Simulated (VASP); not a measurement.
# Ag (Fd-3m) in VASP: notebook, part 2 of 3

VASP 6.6.1.

## 4. Electric field gradients, PBE

This run uses another cell than the first one, of 30.03 Å³/atom.

The input, INCAR:

```
SYSTEM = Ag
  PREC = Accurate
  ENCUT = 520
  EDIFF = 1E-8
  ISMEAR = -1
  SIGMA = 0.05
  LREAL = .False.
  LASPH = .True.
  NELM = 60
  ALGO = Normal
  ISIF = 2
  LWAVE = .False.
  LCHARG = .False.
  GGA = PE
  LEFG = .True.
  NBANDS = 18
```

The input, KPOINTS:

```
Automatic mesh
0
Gamma
  11 11 11
  0 0 0
```

The input, POSCAR:

```
Ag
1.0
    0.0000000000      3.1083587222      3.1083587222
    3.1083587222      0.0000000000      3.1083587222
    3.1083587222      3.1083587222      0.0000000000
Ag
2
Direct
    0.0000000000      0.0000000000      0.0000000000
    0.2500000000      0.2500000000      0.2500000000
```

Potentials or basis: VASP PAW PBE potentials, release 64 (Ag).

Started as:

```sh
$ cat potpaw_PBE.64/Ag/POTCAR > POTCAR
$ mpirun -np 1 vasp_std > vasp.out
```

OUTCAR:

```text
SYSTEM = Ag
   PREC = Accurate
   ENCUT = 520
   EDIFF = 1E-8
   ISMEAR = -1
   LREAL = .False.
   LASPH = .True.
   NELM = 60
   ISIF = 2
   GGA = PE

 ion  position               nearest neighbor table
   1  0.000  0.000  0.000-   2 2.69   2 2.69   2 2.69   2 2.69
   2  0.250  0.250  0.250-   1 2.69   1 2.69   1 2.69   1 2.69

  LATTYP: Found a face centered cubic cell.
 ALAT       =     6.2167174444

  Lattice vectors:

 A1 = (   0.0000000000,   3.1083587222,   3.1083587222)
 A2 = (   3.1083587222,   0.0000000000,   3.1083587222)
 A3 = (   3.1083587222,   3.1083587222,   0.0000000000)

Analysis of symmetry for initial positions (statically):
=====================================================================
 Subroutine PRICEL returns:
 Original cell was already a primitive cell.

 Routine SETGRP: Setting up the symmetry group for a
 face centered cubic supercell.

 Subroutine GETGRP returns: Found 48 space group operations
 (whereof 24 operations were pure point group operations)
 out of a pool of 48 trial point group operations.

The static configuration has the point symmetry T_d .
 The point group associated with its full space group is O_h .

Analysis of symmetry for dynamics (positions and initial velocities):
=====================================================================
 Subroutine PRICEL returns:
 Original cell was already a primitive cell.

 Routine SETGRP: Setting up the symmetry group for a
 face centered cubic supercell.

 Subroutine GETGRP returns: Found 48 space group operations
 (whereof 24 operations were pure point group operations)
 out of a pool of 48 trial point group operations.

The dynamic configuration has the point symmetry T_d .
 The point group associated with its full space group is O_h .
[... 151 lines left out ...]
 fundamental gap:      0.1474065332
 Fermi energy:         2.6766837344

 k-point     1 :       0.0000    0.0000    0.0000
  band No.  band energies     occupation
      1      -1.9997      2.00000
      2      -1.8225      2.00000
      3      -1.8225      2.00000
      4      -1.8225      2.00000
      5      -1.8208      2.00000
      6      -1.8208      2.00000
[... 481 lines left out ...]
      5      -1.4129      2.00000
      6      -1.3653      2.00000
[... 10 lines left out ...]
     17      13.0506      0.00000
     18      13.2611      0.00000

 [... further k-points ...]
[... 5 lines left out ...]
  --------------------------------------------------------------------------------------
  -------------------------------------------------------------------------------------
  Total       -0.0189096     -0.0189096     -0.0189096     -0.0000000      0.0000000     -0.0000000
  in kB       -0.5043925     -0.5043925     -0.5043925     -0.0000000      0.0000000     -0.0000000
  external PRESSURE =      -0.5043925 kB  Pullay stress =       0.0000000 kB

 VOLUME and BASIS-vectors are now :
 -----------------------------------------------------------------------------
  energy-cutoff  :      520.00
  volume of cell :       60.07
      direct lattice vectors                 reciprocal lattice vectors
     0.000000000  3.108358722  3.108358722    -0.160856595  0.160856595  0.160856595
     3.108358722  0.000000000  3.108358722     0.160856595 -0.160856595  0.160856595
     3.108358722  3.108358722  0.000000000     0.160856595  0.160856595 -0.160856595

 POSITION                                       TOTAL-FORCE (eV/Angst)
 -----------------------------------------------------------------------------------
      0.00000      0.00000      0.00000         0.000000      0.000000     -0.000000
      1.55418      1.55418      1.55418        -0.000000     -0.000000      0.000000
 -----------------------------------------------------------------------------------
    total drift:                                0.000000      0.000000      0.000000

  FREE ENERGIE OF THE ION-ELECTRON SYSTEM (eV)
  ---------------------------------------------------
  free  energy   TOTEN  =        -3.8784545359 eV

  energy  without entropy=       -3.8745240548  energy(sigma->0) =       -3.87648930

 Electric field gradients (V/A^2)
---------------------------------------------------------------------
 ion       V_xx      V_yy      V_zz      V_xy      V_xz      V_yz
---------------------------------------------------------------------
   1      -0.000    -0.000    -0.000     0.001     0.001     0.001
   2      -0.000    -0.000    -0.000     0.001     0.001     0.001
---------------------------------------------------------------------

 Electric field gradients after diagonalization (V/A^2)
 (convention: |V_zz| > |V_xx| > |V_yy|)
----------------------------------------------------------------------
 ion       V_xx      V_yy      V_zz     asymmetry (V_yy - V_xx)/ V_zz
----------------------------------------------------------------------
   1      -0.001    -0.001     0.002       0.000
   2      -0.001    -0.001     0.002       0.000
----------------------------------------------------------------------

           NMR quadrupolar parameters

 Cq : quadrupolar parameter    Cq=e*Q*V_zz/h
 eta: asymmetry parameters     (V_yy - V_xx)/ V_zz
 Q  : nuclear electric quadrupole moment in mb (millibarn)
----------------------------------------------------------------------
 ion       Cq(MHz)       eta       Q (mb)
----------------------------------------------------------------------
   1       0.000       0.000       1.000
   2       0.000       0.000       1.000
----------------------------------------------------------------------
```

OSZICAR:

```text
N       E                     dE             d eps       ncg     rms          rms(c)
DAV:   1     0.118795599405E+03    0.11880E+03   -0.10692E+04  2032   0.110E+03
DAV:   2    -0.210007253915E+01   -0.12090E+03   -0.11398E+03  2070   0.237E+02
DAV:   3    -0.406364128080E+01   -0.19636E+01   -0.19584E+01  2384   0.345E+01
DAV:   4    -0.407329964987E+01   -0.96584E-02   -0.96576E-02  2212   0.233E+00
DAV:   5    -0.407345471075E+01   -0.15506E-03   -0.15506E-03  2254   0.317E-01    0.409E+00
DAV:   6    -0.388423367068E+01    0.18922E+00   -0.67358E-01  2208   0.748E+00    0.302E+00
DAV:   7    -0.388025746943E+01    0.39762E-02   -0.61101E-03  2164   0.593E-01    0.173E+00
DAV:   8    -0.387842560173E+01    0.18319E-02   -0.93070E-04  2144   0.233E-01    0.244E-02
DAV:   9    -0.387844815781E+01   -0.22556E-04   -0.20685E-05  2394   0.335E-02    0.107E-02
DAV:  10    -0.387845464178E+01   -0.64840E-05   -0.51751E-06  2230   0.171E-02    0.704E-04
DAV:  11    -0.387845458829E+01    0.53492E-07   -0.38516E-08  2348   0.136E-03    0.408E-04
DAV:  12    -0.387845453922E+01    0.49072E-07   -0.12472E-08  1896   0.689E-04    0.627E-05
DAV:  13    -0.387845453585E+01    0.33642E-08   -0.33869E-10  1136   0.153E-04
   1 F= -.38784545E+01 E0= -.38764893E+01  d E =-.393048E-02
```

It took 69 s on 1 thread of Intel Xeon 8259CL, shared host; peak memory 0.22 GiB.

What came out:

- Free energy: -3.8785 eV
- Pressure: -0.1 GPa
- Band gap on the k mesh: zero (bands 11 and 12 overlap by 0.54 eV)
- Largest electric field gradient by atom: zero within the noise of the run

## 5. Electric field gradients, PBE (30.63 Å³/atom)

This run uses another cell than the first one, of 30.63 Å³/atom.

The input, INCAR:

```
SYSTEM = Ag
PREC = Accurate ; ENCUT = 520
EDIFF = 1E-8 ; ISMEAR = -1
SIGMA = 0.05 ; LREAL = .False.
LASPH = .True. ; NELM = 100
ALGO = Normal ; ISIF = 2
LWAVE = .False. ; LCHARG = .False.
GGA = PE ; LEFG = .True.
NBANDS = 18
```

KPOINTS is that of step 4.

The input, POSCAR:

```
Ag
1.0
    0.0000000000      3.1289444792      3.1289444792
    3.1289444792      0.0000000000      3.1289444792
    3.1289444792      3.1289444792      0.0000000000
Ag
2
Direct
    0.0000000000      0.0000000000      0.0000000000
    0.2500000000      0.2500000000      0.2500000000
```

Potentials or basis: VASP PAW PBE potentials, release 64 (Ag).

Started as:

```sh
$ cat potpaw_PBE.64/Ag/POTCAR > POTCAR
$ mpirun -np 1 vasp_std > vasp.out
```

OUTCAR:

```text
SYSTEM = Ag
   PREC = Accurate
   ENCUT = 520
   EDIFF = 1E-8
   ISMEAR = -1
   LREAL = .False.
   LASPH = .True.
   NELM = 100
   ISIF = 2
   GGA = PE

 ion  position               nearest neighbor table
   1  0.000  0.000  0.000-   2 2.71   2 2.71   2 2.71   2 2.71
   2  0.250  0.250  0.250-   1 2.71   1 2.71   1 2.71   1 2.71

  LATTYP: Found a face centered cubic cell.
 ALAT       =     6.2578889584

  Lattice vectors:

 A1 = (   0.0000000000,   3.1289444792,   3.1289444792)
 A2 = (   3.1289444792,   0.0000000000,   3.1289444792)
[... 718 lines left out ...]
  ---------------------------------------------------
  free  energy   TOTEN  =        -3.8762957245 eV

  energy  without entropy=       -3.8719802738  energy(sigma->0) =       -3.87413800

 Electric field gradients (V/A^2)
---------------------------------------------------------------------
 ion       V_xx      V_yy      V_zz      V_xy      V_xz      V_yz
---------------------------------------------------------------------
   1      -0.000     0.000    -0.000     0.001     0.001     0.001
   2      -0.000     0.000    -0.000     0.001     0.001     0.001
---------------------------------------------------------------------

 Electric field gradients after diagonalization (V/A^2)
 (convention: |V_zz| > |V_xx| > |V_yy|)
----------------------------------------------------------------------
 ion       V_xx      V_yy      V_zz     asymmetry (V_yy - V_xx)/ V_zz
----------------------------------------------------------------------
   1      -0.001    -0.001     0.001       0.000
   2      -0.001    -0.001     0.001       0.000
----------------------------------------------------------------------

           NMR quadrupolar parameters

 Cq : quadrupolar parameter    Cq=e*Q*V_zz/h
 eta: asymmetry parameters     (V_yy - V_xx)/ V_zz
 Q  : nuclear electric quadrupole moment in mb (millibarn)
----------------------------------------------------------------------
 ion       Cq(MHz)       eta       Q (mb)
----------------------------------------------------------------------
   1       0.000       0.000       1.000
   2       0.000       0.000       1.000
----------------------------------------------------------------------
```

OSZICAR:

```text
N       E                     dE             d eps       ncg     rms          rms(c)
DAV:   1     0.117496427044E+03    0.11750E+03   -0.10524E+04  2040   0.109E+03
DAV:   2    -0.208400851466E+01   -0.11958E+03   -0.11211E+03  2092   0.235E+02
DAV:   3    -0.405309664785E+01   -0.19691E+01   -0.19633E+01  2356   0.343E+01
DAV:   4    -0.406292346925E+01   -0.98268E-02   -0.98258E-02  2228   0.234E+00
DAV:   5    -0.406308091019E+01   -0.15744E-03   -0.15744E-03  2312   0.319E-01    0.390E+00
DAV:   6    -0.388143491651E+01    0.18165E+00   -0.65255E-01  2182   0.735E+00    0.290E+00
DAV:   7    -0.387789106940E+01    0.35438E-02   -0.55481E-03  2132   0.575E-01    0.167E+00
DAV:   8    -0.387626643719E+01    0.16246E-02   -0.93839E-04  2124   0.233E-01    0.240E-02
DAV:   9    -0.387628936850E+01   -0.22931E-04   -0.19692E-05  2414   0.324E-02    0.104E-02
DAV:  10    -0.387629582625E+01   -0.64578E-05   -0.50451E-06  2202   0.167E-02    0.659E-04
DAV:  11    -0.387629578327E+01    0.42977E-07   -0.37430E-08  2316   0.133E-03    0.374E-04
DAV:  12    -0.387629572841E+01    0.54867E-07   -0.12421E-08  1848   0.676E-04    0.673E-05
DAV:  13    -0.387629572449E+01    0.39136E-08   -0.34844E-10  1140   0.156E-04
   1 F= -.38762957E+01 E0= -.38741380E+01  d E =-.431545E-02
```

stdout:

```text
POSCAR found type information on POSCAR Ag
 POSCAR found :  1 types and       2 ions
 scaLAPACK will be used
 LDA part: xc-table for (Slater+PW92), standard interpolation
 POSCAR, INCAR and KPOINTS ok, starting setup
 FFT: planning ... GRIDC
 FFT: planning ... GRID_SOFT
 FFT: planning ... GRID
 WAVECAR not read
 entering main loop
ion   1

ion   2
```

It took 78 s on 1 thread of Intel Xeon 8259CL, shared host; peak memory 0.22 GiB.

Results:

| Property | Result |
| --- | --- |
| Free energy | -3.8763 eV |
| Pressure | -0.6 GPa |
| Band gap on the k mesh | zero (bands 11 and 12 overlap by 0.49 eV) |
| Largest electric field gradient by atom | zero within the noise of the run |

(Continued in part 3 of 3.)
